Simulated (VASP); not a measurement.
# BiO5 (P6/mmm) in VASP: a series of runs, part 2 of 2

VASP 6.6.1. Earlier steps stand in the parts before.

### 4 Relaxation of cell and atoms, PBE

This run uses another cell than the first one, of 14.72 Å³/atom.

INCAR

```
  PREC = Accurate
  ENCUT = 600
  EDIFF = 1E-7
  ISMEAR = 0
  SIGMA = 0.2
  LREAL = F
  LASPH = T
  NELM = 120
  ALGO = Normal
  ISIF = 3
  LWAVE = F
  LCHARG = F
  GGA = PE
  IBRION = 2
  NSW = 36
  EDIFFG = -0.08
  GGA_COMPAT = F
  NELMIN = 4
```

KPOINTS

```
Automatic mesh
0
Gamma
  5 5 2
```

POSCAR

```
BiO5
1.0
    3.6149705800      0.0000000000      0.0000000000
   -1.8074852900      3.1306563600      0.0000000000
    0.0000000000      0.0000000000      7.8055367100
Bi O
1 5
Direct
    0.0000000000      0.0000000000      0.5000000000
    0.0000000000      0.0000000000      0.2643918700
    0.0000000000      0.0000000000      0.7356081300
    0.5000000000      0.0000000000      0.0000000000
    0.0000000000      0.5000000000      0.0000000000
    0.5000000000      0.5000000000      0.0000000000
```

Started as:

```bash
$ cat potpaw_PBE.64/Bi_d/POTCAR potpaw_PBE.64/O/POTCAR > POTCAR
$ mpirun -np 1 vasp_std > vasp.out
```

Wall time 4.8 min (1 thread of Intel Xeon 6975P-C (Granite Rapids), shared host); peak memory 0.25 GiB.

The run converged. Its results:

- Free energy: -20.9250 eV
- Relaxed volume: 16.67 Å³/atom
- Relaxed cell: a = 3.619 Å, b = 3.619 Å, c = 8.817 Å, α = 90.00°, β = 90.00°, γ = 120.00°
- Space group after relaxing (to 0.1 Å): P6/mmm (No. 191)
- Energy gained by relaxing: 92.5 meV/atom
- Ionic steps: 14
- Pressure after relaxing: 0.5 GPa
- Largest force after relaxing: 0.058 eV/Å
- Band gap on the k mesh: zero (an odd number of electrons rules out a gap without spin polarisation)

Forces on the atoms (eV/Å):
```
Bi   0.000  0.000  0.000
O    0.000  0.000  0.058
O    0.000  0.000 -0.058
O    0.000  0.000  0.000
O    0.000  0.000  0.000
O    0.000  0.000  0.000
```

Stress tensor (GPa, compression positive):
```
0.66 0.00 0.00
0.00 0.66 0.00
0.00 0.00 0.09
```

Step by step:
| step | energy change (eV) | largest force (eV/Å) | pressure (GPa) | volume (Å³) |
| --- | --- | --- | --- | --- |
| 1 | 0.0000 | 3.1916 | 10.60 | 88.34 |
| 2 | 0.3866 | 2.4588 | -6.55 | 101.00 |
| 3 | -0.4510 | 0.5941 | 0.69 | 92.91 |
| 4 | -0.4541 | 0.4385 | 1.14 | 92.61 |
| 5 | -0.4545 | 0.3651 | 1.35 | 92.47 |
| 6 | -0.4746 | 0.3376 | 0.64 | 94.10 |
| 7 | -0.4932 | 0.2756 | -0.68 | 97.63 |
| 8 | -0.5121 | 0.0521 | -0.07 | 97.77 |
| 9 | -0.5251 | 0.3625 | 1.05 | 97.98 |
| 10 | -0.5317 | 0.3088 | 0.97 | 98.19 |
| 11 | -0.5462 | 0.1557 | 0.78 | 98.82 |
| 12 | -0.5531 | 0.1195 | 0.53 | 100.02 |
| 13 | -0.5540 | 0.0497 | 0.58 | 99.73 |
| 14 | -0.5551 | 0.0581 | 0.47 | 100.02 |

Final structure:
```
CELL_PARAMETERS angstrom
3.61921 0.00000 0.00000
-1.80960 3.13433 0.00000
0.00000 0.00000 8.81702
ATOMIC_POSITIONS crystal
Bi 0.00000 0.00000 0.50000
O 0.00000 0.00000 0.27760
O 0.00000 0.00000 0.72240
O 0.50000 0.00000 0.00000
O 0.00000 0.50000 0.00000
O 0.50000 0.50000 0.00000
```

Levels at points of the mesh, in eV from the Fermi level:
| k point | band 21 | band 22 | band 23 | band 24 | band 25 | band 26 |
| --- | --- | --- | --- | --- | --- | --- |
| (0.00, 0.00, 0.00) | -0.25 | -0.04 | -0.04 | 3.06 | 4.29 | 4.29 |
| (0.00, 0.00, 0.50) | -0.05 | -0.04 | -0.04 | 3.06 | 4.29 | 4.29 |

Caveat: the k points lie up to 0.40 Å⁻¹ apart in the final cell, too coarse for converged energies and pressures of a metal; spin-orbit coupling is left out, which moves the levels of the heavy elements; an odd number of electrons without spin polarisation forces a metal; a magnetic or distorted state may lie lower; the relaxation stopped at a loose force limit of 0.08 eV/Å, so its end isn't a converged minimum.

### 5 Relaxation of cell and atoms, PBE

This run uses another cell than the first one, of 12.29 Å³/atom.

INCAR

```
SYSTEM = BiO5
  PREC = Accurate
  ENCUT = 600
  EDIFF = 1E-7
  ISMEAR = 0
  SIGMA = 0.2
  LREAL = .False.
  LASPH = .True.
  NELM = 120
  ALGO = Normal
  ISIF = 3
  LWAVE = .False.
  LCHARG = .False.
  GGA = PE
  IBRION = 2
  NSW = 36
  EDIFFG = -0.08
  GGA_COMPAT = .False.
  NELMIN = 4
```

KPOINTS

```
regular mesh
0
Gamma
  4 4 4
  0 0 0
```

POSCAR

```
BiO5
1.0
    4.7204306100      0.0000000000      0.0000000000
   -2.3602153100      4.0880128300      0.0000000000
    0.0000000000      0.0000000000      3.8220258700
Bi O
1 5
Direct
    0.0000000000      0.0000000000      0.0000000000
    0.3333333300      0.6666666700      0.0000000000
    0.6666666700      0.3333333300      0.0000000000
    0.5000000000      0.0000000000      0.5000000000
    0.5000000000      0.5000000000      0.5000000000
    0.0000000000      0.5000000000      0.5000000000
```

Started as:

```bash
$ cat potpaw_PBE.64/Bi_d/POTCAR potpaw_PBE.64/O/POTCAR > POTCAR
$ mpirun -np 1 vasp_std > vasp.out
```

Wall time 4.7 min (1 thread of Intel Xeon 6975P-C (Granite Rapids), shared host); peak memory 0.24 GiB.

The run converged. Its results:

```
Free energy                           : -23.3600 eV
Relaxed volume                        : 11.20 Å³/atom
Relaxed cell                          : a = 3.900 Å, b = 3.900 Å, c = 5.101 Å, α = 90.00°, β = 90.00°, γ = 120.00°
Space group after relaxing (to 0.1 Å) : P6/mmm (No. 191)
Pressure after relaxing               : -0.1 GPa
Band gap on the k mesh                : zero (an odd number of electrons rules out a gap without spin polarisation)
```

Stress tensor (GPa, compression positive):
```
 0.23  0.00  0.00
 0.00  0.23  0.00
 0.00  0.00 -0.84
```

Final structure:
```yaml
crystal:
  lattice:
    - [3.89952, 0.00000, 0.00000]
    - [-1.94976, 3.37708, 0.00000]
    - [0.00000, 0.00000, 5.10110]
  atoms:
    - { symbol: Bi, position: [0.00000, 0.00000, 0.00000] }
    - { symbol: O, position: [0.33333, 0.66667, 0.00000] }
    - { symbol: O, position: [0.66667, 0.33333, 0.00000] }
    - { symbol: O, position: [0.50000, 0.00000, 0.50000] }
    - { symbol: O, position: [0.50000, 0.50000, 0.50000] }
    - { symbol: O, position: [0.00000, 0.50000, 0.50000] }
```

Levels at points of the mesh, in eV from the Fermi level:
```
           k point  band 19  band 20  band 21  band 22  band 23  band 24  band 25  band 26  band 27
(0.00, 0.00, 0.00)    -2.82    -1.11    -0.50    -0.14    -0.14     2.52     3.61     3.61     4.29
(0.50, 0.00, 0.00)    -0.74    -0.64    -0.44    -0.25    -0.13    -0.01     0.37     2.53     3.39
(0.00, 0.00, 0.50)    -3.02    -3.02    -0.36     0.06     0.06     2.52     3.28     3.61     3.61
(0.50, 0.00, 0.50)    -1.16    -1.10    -0.70    -0.60    -0.07    -0.06     0.25     2.77     3.39
```

Caveat: the k points lie up to 0.47 Å⁻¹ apart in the final cell, too coarse for converged energies and pressures of a metal; a cell axis changed by over 15 % at a fixed basis, so the end point is rough; spin-orbit coupling is left out, which moves the levels of the heavy elements; an odd number of electrons without spin polarisation forces a metal; a magnetic or distorted state may lie lower.

### 6 Relaxation of cell and atoms, PBE

This run uses another cell than the first one, of 14.89 Å³/atom.

INCAR

```
ALGO = Normal ; EDIFF = 1E-7
EDIFFG = -0.08 ; ENCUT = 600
GGA = PE ; GGA_COMPAT = False
IBRION = 2 ; ISIF = 3
ISMEAR = 0 ; LASPH = True
LCHARG = False ; LREAL = False
LWAVE = False ; NELM = 120
NELMIN = 4 ; NSW = 36
PREC = Accurate ; SIGMA = 0.2
```

KPOINTS

```
k-points
0
Gamma
  5 5 3
```

POSCAR

```
BiO5
1.0
    3.9977881600      0.0000000000      0.0000000000
   -1.9988940800      3.4621861100      0.0000000000
    0.0000000000      0.0000000000      6.4538094000
Bi O
1 5
Direct
    0.0000000000      0.0000000000      0.0000000000
    0.5000000000      0.0000000000      0.5000000000
    0.0000000000      0.5000000000      0.5000000000
    0.5000000000      0.5000000000      0.5000000000
    0.0000000000      0.0000000000      0.6675833700
    0.0000000000      0.0000000000      0.3324166300
```

Potentials or basis: VASP PAW PBE potentials, release 64 (Bi_d, O).

Started as:

```bash
$ cat potpaw_PBE.64/Bi_d/POTCAR potpaw_PBE.64/O/POTCAR > POTCAR
$ mpirun -np 1 vasp_std > vasp.out
```

It took 4 min on 1 thread of Intel Xeon 6975P-C (Granite Rapids), shared host; peak memory 0.24 GiB.

It converged, with:

| Quantity | Value |
| --- | --- |
| Free energy | -20.7654 eV |
| Relaxed volume | 15.66 Å³/atom |
| Relaxed cell | a = 3.639 Å, b = 3.639 Å, c = 8.192 Å, α = 90.00°, β = 90.00°, γ = 120.00° |
| Space group after relaxing (to 0.1 Å) | P6/mmm (No. 191) |
| Energy gained by relaxing | 319.5 meV/atom |
| Ionic steps | 16 |
| Pressure after relaxing | 0.3 GPa |
| Largest force after relaxing | 0.022 eV/Å |
| Band gap on the k mesh | zero (an odd number of electrons rules out a gap without spin polarisation) |

Forces on the atoms (eV/Å):
```
Bi   0.000  0.000  0.000
O    0.000  0.000  0.000
O    0.000  0.000  0.000
O    0.000  0.000  0.000
O    0.000  0.000 -0.022
O    0.000  0.000  0.022
```

Stress tensor (GPa, compression positive):
```
 0.48  0.00  0.00
 0.00  0.48  0.00
 0.00  0.00 -0.20
```

Step by step:
```csv
step,energy change (eV),largest force (eV/Å),pressure (GPa),volume (Å³)
1,0.0000,1.5367,0.48,89.33
2,-0.2411,1.4724,0.48,89.90
3,-0.7734,0.4666,3.36,91.60
4,-0.8672,0.5256,2.99,92.22
5,-1.1139,0.7688,2.12,94.03
6,-1.4368,1.5191,1.52,97.44
7,-1.2444,4.2595,3.91,103.42
8,-1.4212,3.2074,3.02,101.07
9,-1.6941,1.5598,-0.93,103.44
10,-1.7211,0.4490,-3.83,105.28
11,-1.7310,0.8187,-2.84,104.65
12,-1.7648,0.7745,-2.51,103.50
13,-1.8456,0.6516,-1.42,100.12
14,-1.9087,0.4247,1.33,93.56
15,-1.9157,0.1254,-0.13,94.13
16,-1.9169,0.0218,0.26,93.97
```

Final structure:
```cif
data_structure
_symmetry_space_group_name_H-M 'P 1'
_symmetry_Int_Tables_number 1
_cell_length_a 3.6395
_cell_length_b 3.6395
_cell_length_c 8.1922
_cell_angle_alpha 90.000
_cell_angle_beta 90.000
_cell_angle_gamma 120.000
_cell_volume 93.97
loop_
_atom_site_label
_atom_site_type_symbol
_atom_site_fract_x
_atom_site_fract_y
_atom_site_fract_z
_atom_site_occupancy
Bi1 Bi 0.00000 0.00000 0.00000 1
O1 O 0.50000 0.00000 0.50000 1
O2 O 0.00000 0.50000 0.50000 1
O3 O 0.50000 0.50000 0.50000 1
O4 O 0.00000 0.00000 0.76100 1
O5 O 0.00000 0.00000 0.23900 1
```

Levels at points of the mesh, in eV from the Fermi level:
```tsv
k point	band 19	band 20	band 21	band 22	band 23	band 24	band 25	band 26	band 27
(0.00, 0.00, 0.00)	-0.87	-0.87	-0.29	-0.08	-0.08	2.98	4.18	4.18	5.21
```

Caveat: the k points lie up to 0.40 Å⁻¹ apart in the final cell, too coarse for converged energies and pressures of a metal; a cell axis changed by over 15 % at a fixed basis, so the end point is rough; spin-orbit coupling is left out, which moves the levels of the heavy elements; an odd number of electrons without spin polarisation forces a metal; a magnetic or distorted state may lie lower.

### 7 Overview

```tsv
cell	k mesh	gap on the mesh (eV)	pressure (GPa)	relaxed volume (Å³/atom)	largest force (eV/Å)
relaxed from a = 4.068, b = 4.068, c = 5.522 Å, angles 90.0, 90.0, 120.0°, 6 atoms, atomic positions A	5 × 5 × 3	none	-0.5	-	0.05
relaxed from a = 4.205, b = 4.205, c = 5.514 Å, angles 90.0, 90.0, 120.0°, 6 atoms, atomic positions B	5 × 5 × 3	none	-0.1	17.23	-
relaxed from a = 3.615, b = 3.615, c = 7.806 Å, angles 90.0, 90.0, 120.0°, 6 atoms, atomic positions C	5 × 5 × 2	none	0.5	16.67	0.06
relaxed from a = 4.720, b = 4.720, c = 3.822 Å, angles 90.0, 90.0, 120.0°, 6 atoms, atomic positions D	4 × 4 × 4	none	-0.1	11.20	-
relaxed from a = 3.998, b = 3.998, c = 6.454 Å, angles 90.0, 90.0, 120.0°, 6 atoms, atomic positions E	5 × 5 × 3	none	0.3	15.66	0.02
```

Alike in all rows: task relaxation of cell and atoms; level PBE; potentials or basis VASP PAW PBE potentials, release 64 (Bi_d, O); no spin polarisation; cutoff (eV) 600; smearing gaussian 0.2 eV.

Caveats: all runs use coarse meshes; spin-orbit coupling is left out, which moves the levels of the heavy elements; an odd number of electrons without spin polarisation forces a metal; a magnetic or distorted state may lie lower; a cell axis changed by over 15 % at a fixed basis, so the end point is rough (at least some runs); the relaxation stopped at a loose force limit of 0.08 eV/Å, so its end isn't a converged minimum (at least some runs); the volume moved by over 15 % at a fixed basis, so the end points are rough (at least some runs).

Total energies depend on the potentials used, so only differences within one code and one set of settings carry meaning.
